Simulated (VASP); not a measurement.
Write the native input for VASP 6.6.1 that does the following.

| Item | Value |
| --- | --- |
| Task | single point |
| Functional | r2SCAN |
| Potentials or basis | VASP PAW PBE potentials, release 64 (Rh_pv) |
| Cutoff | 550 eV |
| k mesh | 7 × 7 × 4 |
| Occupations | methfessel-paxton, width 0.15 eV |
| Spin | no spin polarisation |
| Dipole correction | no |
| Further INCAR settings | ALGO = Normal; EDIFF = 1e-06; NBANDS = 22 |

Crystal: Rh.

```
Rh
1.0
     2.73098    0.00000    0.00000
    -1.36549    2.36510    0.00000
     0.00000    0.00000    4.42849
Rh
2
Direct
  0.66667 0.33333 0.75000
  0.33333 0.66667 0.25000
```

This isn't the form of Rh at room conditions, which is fcc.

One way to write it, as run:

POSCAR

```
Rh
1.0
    2.7309790400      0.0000000000      0.0000000000
   -1.3654895200      2.3650972300      0.0000000000
    0.0000000000      0.0000000000      4.4284890000
Rh
2
Direct
    0.6666666667      0.3333333333      0.7500000000
    0.3333333333      0.6666666667      0.2500000000
```

INCAR.step1

```
SYSTEM = Rh
PREC = Accurate
ENCUT = 550
ISMEAR = 1
SIGMA = 0.15
LREAL = .False.
LASPH = .True.
NELM = 120
NBANDS = 22
GGA = PE
ALGO = Normal
EDIFF = 1E-5
LWAVE = .True.
LCHARG = .False.
GGA_COMPAT = .False.
```

INCAR.step2

```
SYSTEM = Rh
PREC = Accurate
ENCUT = 550
EDIFF = 1E-6
ISMEAR = 1
SIGMA = 0.15
LREAL = .False.
LASPH = .True.
NELM = 120
ALGO = Normal
ISIF = 2
LWAVE = .False.
LCHARG = .True.
METAGGA = R2SCAN
LMIXTAU = .True.
LELF = .True.
LVHAR = .True.
NBANDS = 22
ISTART = 1
GGA_COMPAT = .False.
```

KPOINTS

```
Automatic mesh
0
Gamma
  7 7 4
  0 0 0
```

Potentials or basis: VASP PAW PBE potentials, release 64 (Rh_pv).

Launch:

```bash
$ cat potpaw_PBE.64/Rh_pv/POTCAR > POTCAR
$ cp INCAR.step1 INCAR
$ mpirun -np 1 vasp_std > vasp.out
$ cp INCAR.step2 INCAR
$ mpirun -np 1 vasp_std > vasp.out
```

It gave:

```json
{
  "Pressure": "-9.7 GPa",
  "Band gap on the k mesh": "zero (bands 15 and 16 overlap by 2.02 eV)"
}
```

Caveat: the k points lie up to 0.38 Å⁻¹ apart, too coarse for converged energies and pressures of a metal; the PAW data sets were made with another functional, which shifts forces and pressure a little.

It took 110 s on 1 thread of Intel Xeon 8259CL, with other jobs on the host, peak memory 0.17 GiB.
